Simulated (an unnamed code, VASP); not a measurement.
# Cs4Sn in VASP and in the unnamed code

```xyz
5
Lattice="6.2340 0.0000 0.0000 0.0000 6.2340 0.0000 0.0000 0.0000 6.2340" Properties=species:S:1:pos:R:3 pbc="T T T"
Cs    0.0000    0.0000    0.0000
Cs    3.1170    3.1170    0.0000
Cs    3.1170    0.0000    3.1170
Cs    0.0000    3.1170    3.1170
Sn    3.1170    3.1170    3.1170
```

Change from the starting cell: species swapped into the Mn4N type (Pm-3m, No. 221).

Alike in both runs: task relaxation of cell and atoms; functional PBE; k mesh 4 × 4 × 4; occupations gaussian, width 0.1 eV; no spin polarisation.

```csv
,VASP,unnamed code
version,VASP 6.6.1,unnamed code
potentials or method,"VASP PAW PBE potentials, release 64 (Cs_sv, Sn_d), cutoff 600 eV","scalar-relativistic, plane waves, PAW"
valence electrons in the cell,50,50
```

|  | VASP | unnamed code | unnamed code less VASP |
| --- | --- | --- | --- |
| gap on the k mesh at the Fermi level, each at its own relaxed structure (eV) | none | none | - |
| relaxed volume (Å³/atom) | 92.02 | 91.79 | -0.229 |
| relaxed length of the cell vector where the two differ most in proportion (Å) | 7.720 | 7.714 | -0.0064 |

A gap of «none» marks a metal or a gap that the smearing closes.

Neither program's run includes spin-orbit coupling. Noted on VASP's run: the volume moved by over 15 %.

How long it took:

|  | VASP | unnamed code |
| --- | --- | --- |
| wall time | not given | 78 s |
| run on | 1 core | 1 thread |
| processor | Intel Xeon 8481C | Arm Neoverse V1 |
| launch command | `mpirun -np 1 vasp_std > vasp.out` | `dft run input.yaml --threads 1 --pin off --max-ram 2048MiB --backend cpu --events-out ev --progress --plain --runs-dir out` |

Each time is that of a single run on a shared host, so it is rough. The unnamed code's time covers its whole relaxation, of 9 steps. The unnamed code was a development build. These times show the scale of the cost.
